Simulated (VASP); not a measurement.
# Ge (Im-3m) in VASP: single point with LDA

Aim: the single point of Ge with LDA.

Program: VASP 6.6.1. These are calculated values, not measurements. Logs are shortened: lines on timing, memory, paths and dates and some standing lists are left out, and cuts for length are marked.

### 1 The cell of the first run

Symmetry: Im-3m, No. 229, cubic system. The conventional cell has a = 3.287 Å, b = 3.287 Å, c = 3.287 Å, α = 90.00°, β = 90.00°, γ = 90.00°. Within 3.8 Å of Ge (site symmetry m-3m) lie 14 Ge at 2.85 to 3.29 Å.

This isn't the form of Ge at room conditions, which is diamond.

### 2 Single point, LDA

INCAR

```
PREC = Accurate ; ENCUT = 500
EDIFF = 1E-6 ; ISMEAR = -1
SIGMA = 0.05 ; LREAL = False
LASPH = True ; NELM = 120
ALGO = Normal ; ISIF = 2
LWAVE = False ; LCHARG = True
LELF = True ; LVHAR = True
NBANDS = 13 ; GGA_COMPAT = False
```

KPOINTS

```
Automatic mesh
0
Gamma
  17 17 17
```

POSCAR

```
Ge
1.0
   -1.6437049896      1.6437049896      1.6437049896
    1.6437049896     -1.6437049896      1.6437049896
    1.6437049896      1.6437049896     -1.6437049896
Ge
1
Direct
    0.0000000000      0.0000000000      0.0000000000
```

Potentials or basis: VASP PAW LDA potentials, release 64 (Ge_d).

Started as:

```sh
> cat potpaw_LDA.64/Ge_d/POTCAR > POTCAR
> mpirun -np 1 vasp_std > vasp.out
```

OUTCAR:

```text
PREC = Accurate
   ENCUT = 500
   EDIFF = 1E-6
   ISMEAR = -1
   LREAL = False
   LASPH = True
   NELM = 120
   ISIF = 2

 ion  position               nearest neighbor table
   1  0.000  0.000  0.000-

  LATTYP: Found a body centered cubic cell.
 ALAT       =     3.2874099792

  Lattice vectors:

 A1 = (  -1.6437049896,   1.6437049896,   1.6437049896)
 A2 = (   1.6437049896,  -1.6437049896,   1.6437049896)
 A3 = (   1.6437049896,   1.6437049896,  -1.6437049896)

Analysis of symmetry for initial positions (statically):
=====================================================================
 Subroutine PRICEL returns:
 Original cell was already a primitive cell.

 Routine SETGRP: Setting up the symmetry group for a
 body centered cubic supercell.

 Subroutine GETGRP returns: Found 48 space group operations
 (whereof 48 operations were pure point group operations)
 out of a pool of 48 trial point group operations.

The static configuration has the point symmetry O_h .

Analysis of symmetry for dynamics (positions and initial velocities):
=====================================================================
 Subroutine PRICEL returns:
 Original cell was already a primitive cell.

 Routine SETGRP: Setting up the symmetry group for a
 body centered cubic supercell.

 Subroutine GETGRP returns: Found 48 space group operations
 (whereof 48 operations were pure point group operations)
 out of a pool of 48 trial point group operations.

The dynamic configuration has the point symmetry O_h .

 Subroutine INISYM returns: Found 48 space group operations
 (whereof 48 operations are pure point group operations),
 and found     1 'primitive' translations

----------------------------------------------------------------------------------------

                                     Primitive cell

  volume of cell :      17.7636

  direct lattice vectors                    reciprocal lattice vectors
    -1.643704990  1.643704990  1.643704990     0.000000000  0.304190839  0.304190839
     1.643704990 -1.643704990  1.643704990     0.304190839  0.000000000  0.304190839
     1.643704990  1.643704990 -1.643704990     0.304190839  0.304190839  0.000000000

  length of vectors
     2.846980555  2.846980555  2.846980555     0.430190810  0.430190810  0.430190810

  position of ions in fractional coordinates (direct lattice)
     0.000000000  0.000000000  0.000000000

  ion indices of the primitive-cell ions
   primitive index   ion index
                 1           1

----------------------------------------------------------------------------------------

 KPOINTS: Automatic mesh

Automatic generation of k-mesh.
 Grid dimensions read from file:
 generate k-points for:   17   17   17

 Generating k-lattice:

  Cartesian coordinates                     Fractional coordinates (reciprocal lattice)
     0.000000000  0.017893579  0.017893579     0.058823529  0.000000000  0.000000000
     0.017893579  0.000000000  0.017893579     0.000000000  0.058823529  0.000000000
     0.017893579  0.017893579  0.000000000     0.000000000  0.000000000  0.058823529

  Length of vectors
     0.025305342  0.025305342  0.025305342

  Shift w.r.t. Gamma in fractional coordinates (k-lattice)
     0.000000000  0.000000000  0.000000000

 Subroutine IBZKPT returns following result:
 ===========================================

 Found    165 irreducible k-points:

 Following reciprocal coordinates:
            Coordinates               Weight
  0.000000  0.000000  0.000000      1.000000
  0.058824  0.000000  0.000000     12.000000
  0.117647  0.000000  0.000000     12.000000
  0.176471  0.000000  0.000000     12.000000
  0.235294  0.000000  0.000000     12.000000
  0.294118  0.000000  0.000000     12.000000
[... 16 lines left out ...]
  0.411765  0.117647  0.000000     48.000000
  0.176471  0.176471  0.000000     24.000000
 [... further k-points ...]
   k-points           NKPTS =    165   k-points in BZ     NKDIM =    165   number of bands    NBANDS=     13
   number of dos      NEDOS =    301   number of ions     NIONS =      1
   total plane-waves  NPLWV =  13824
   dimension x,y,z NGX =    24 NGY =   24 NGZ =   24
   dimension x,y,z NGXF=    48 NGYF=   48 NGZF=   48
   ions per type =               1
   NGX,Y,Z   is equivalent  to a cutoff of  14.01, 14.01, 14.01 a.u.
   NGXF,Y,Z  is equivalent  to a cutoff of  28.03, 28.03, 28.03 a.u.
 SYSTEM =  unknown system
   PREC   = accura    normal or accurate (medium, high low for compatibility)
   ISTART =      0    job   : 0-new  1-cont  2-samecut
   ICHARG =      2    charge: 1-file 2-atom 10-const
   ISPIN  =      1    spin polarized calculation?
   LNONCOLLINEAR =      F non collinear calculations
   LSORBIT =      F    spin-orbit coupling
   LASPH  =      T    aspherical Exc in radial PAW
   ENCUT  =  500.0 eV  36.75 Ry    6.06 a.u.   5.19  5.19  5.19*2*pi/ulx,y,z
   NELM   =    120;   NELMIN=  2; NELMDL= -5     # of ELM steps
   EDIFF  = 0.1E-05   stopping-criterion for ELM
   LREAL  =      F    real-space projection
   EDIFFG = 0.1E-04   stopping-criterion for IOM
   NSW    =      0    number of steps for IOM
   IBRION =     -1    ionic relax: 0-MD 1-quasi-New 2-CG
   NFREE  =      0    steps in history (QN), initial steepest desc. (CG)
   ISIF   =      2    stress and relaxation
   ISYM   =      2    0-nonsym 1-usesym 2-fastsym
   POTIM  = 0.5000    time-step for ionic-motion
   TEBEG  =    0.0;   TEEND  =   0.0 temperature during run
   PSTRESS=    0.0 pullay stress
   NELECT =      14.0000    total number of electrons
   NUPDOWN=      -1.0000    fix difference up-down
   EMIN   =  10.00;   EMAX   =-10.00  energy-range for DOS
   EFERMI =   0.00;   METHOD = LEGACY
   ISMEAR =    -1;   SIGMA  =   0.05  broadening in eV -4-tet -1-fermi 0-gaus
   EFERMI_NEDOS =   21; number of points for ismear=-14 and -15
   IALGO  =     38    algorithm
   IMIX   =      4    mixing-type and parameters
     AMIX     =   0.40;   BMIX     =  1.00
     AMIX_MAG =   1.60;   BMIX_MAG =  1.00
  volume/ion in A,a.u.               =      17.76       119.87
  Fermi-wavevector in a.u.,A,eV,Ry     =   1.512192  2.857629 31.112783  2.286725
  Thomas-Fermi vector in A             =   2.622149
   LORBIT       =      0    0 simple, 1 ext, 2 COOP (PROOUT), +10 PAW based schemes
   GGA     = CA    functional components
   LHFCALC =     F    Hartree Fock is set to
   AEXX    =    0.0000 exact exchange contribution
   IVDW    =     0    specifies the selected vdW correction
   LEPSILON=     F    determine dielectric tensor
   LRPA    =     F    only Hartree local field effects (RPA)
 non-spin polarized calculation
  energy-cutoff  :      500.00
  volume of cell :       17.76
 maximum number of plane-waves:       466
 NGX is ok and might be reduce to    24

 number of electron      14.0000003 magnetization

 Free energy of the ion-electron system (eV)
  ---------------------------------------------------
  ext. energy  EPLUGINS =         0.00000000
  ---------------------------------------------------
  free energy    TOTEN  =        -4.88786480 eV

  energy without entropy =       -4.88591297  energy(sigma->0) =       -4.88688889

 E-fermi :   7.1748     XC(G=0): -11.8891

 val. band max:        7.1131754506   @ k =   0.2353   0.2353   0.1765
 cond. band min:       7.2717716513   @ k =  -0.4118   0.4118   0.4118
 fundamental gap:      0.1585962008
 Fermi energy:         7.1747963252

 k-point     1 :       0.0000    0.0000    0.0000
  band No.  band energies     occupation
      1     -17.6943      2.00000
      2     -17.6943      2.00000
      3     -17.6943      2.00000
      4     -17.5914      2.00000
      5     -17.5914      2.00000
      6      -6.5045      2.00000
      7      16.8152      0.00000
      8      16.8152      0.00000
      9      16.8152      0.00000
     10      22.6528      0.00000
     11      22.6528      0.00000
     12      22.6528      0.00000
     13      24.5904      0.00000

 k-point     2 :       0.0588    0.0000    0.0000
  band No.  band energies     occupation
      1     -17.6956      2.00000
      2     -17.6928      2.00000
      3     -17.6890      2.00000
      4     -17.5927      2.00000
      5     -17.5915      2.00000
      6      -6.4088      2.00000
      7      16.0430      0.00000
      8      16.4340      0.00000
      9      16.7140      0.00000
     10      21.9069      0.00000
     11      21.9861      0.00000
     12      23.2093      0.00000
     13      23.8225      0.00000

 k-point     3 :       0.1176    0.0000    0.0000
  band No.  band energies     occupation
      1     -17.6992      2.00000
      2     -17.6885      2.00000
      3     -17.6732      2.00000
      4     -17.5964      2.00000
      5     -17.5918      2.00000
      6      -6.1217      2.00000
      7      14.2053      0.00000
      8      15.5778      0.00000
      9      16.4226      0.00000
     10      20.7329      0.00000
     11      20.7900      0.00000
     12      23.3409      0.00000
     13      24.1485      0.00000
[... 305 lines left out ...]
 k-point    23 :       0.4118    0.1176    0.0000
  band No.  band energies     occupation
      1     -17.7220      2.00000
      2     -17.6806      2.00000
      3     -17.5991      2.00000
      4     -17.5978      2.00000
      5     -17.5402      2.00000
      6      -0.4493      2.00000
      7       2.1461      2.00000
      8       9.7361      0.00000
      9      12.9870      0.00000
     10      17.9576      0.00000
     11      20.4338      0.00000
     12      25.6116      0.00000
     13      27.3898      0.00000

 k-point    24 :       0.1765    0.1765    0.0000
  band No.  band energies     occupation
      1     -17.7065      2.00000
      2     -17.6780      2.00000
      3     -17.6092      2.00000
      4     -17.5998      2.00000
      5     -17.5878      2.00000
      6      -3.9257      2.00000
      7       8.3456      0.00000
      8      10.1844      0.00000
      9      13.8555      0.00000
     10      19.5758      0.00000
     11      20.5701      0.00000
     12      24.2999      0.00000
     13      26.1641      0.00000

 [... further k-points ...]
[... 5 lines left out ...]
  --------------------------------------------------------------------------------------
  -------------------------------------------------------------------------------------
  Total        0.0125981      0.0125981      0.0125981      0.0000000     -0.0000000      0.0000000
  in kB        1.1362727      1.1362727      1.1362727      0.0000000     -0.0000000      0.0000000
  external PRESSURE =       1.1362727 kB  Pullay stress =       0.0000000 kB

 VOLUME and BASIS-vectors are now :
 -----------------------------------------------------------------------------
  energy-cutoff  :      500.00
  volume of cell :       17.76
      direct lattice vectors                 reciprocal lattice vectors
    -1.643704990  1.643704990  1.643704990     0.000000000  0.304190839  0.304190839
     1.643704990 -1.643704990  1.643704990     0.304190839  0.000000000  0.304190839
     1.643704990  1.643704990 -1.643704990     0.304190839  0.304190839  0.000000000

 POSITION                                       TOTAL-FORCE (eV/Angst)
 -----------------------------------------------------------------------------------
      0.00000      0.00000      0.00000        -0.000000     -0.000000      0.000000
 -----------------------------------------------------------------------------------
    total drift:                               -0.000000      0.000000     -0.000000

  FREE ENERGIE OF THE ION-ELECTRON SYSTEM (eV)
  ---------------------------------------------------
  free  energy   TOTEN  =        -4.8878648035 eV

  energy  without entropy=       -4.8859129676  energy(sigma->0) =       -4.88688889
```

Run time: 21 s. Hardware: 1 thread of Intel Xeon 8481C, shared host; peak memory 0.15 GiB.

Results:

- Free energy: -4.8879 eV
- Pressure: 0.1 GPa
- Band gap on the k mesh: zero (bands 7 and 8 overlap by 12.84 eV)

The gap in the log of VASP goes by the Fermi energy; the results here count the filled bands.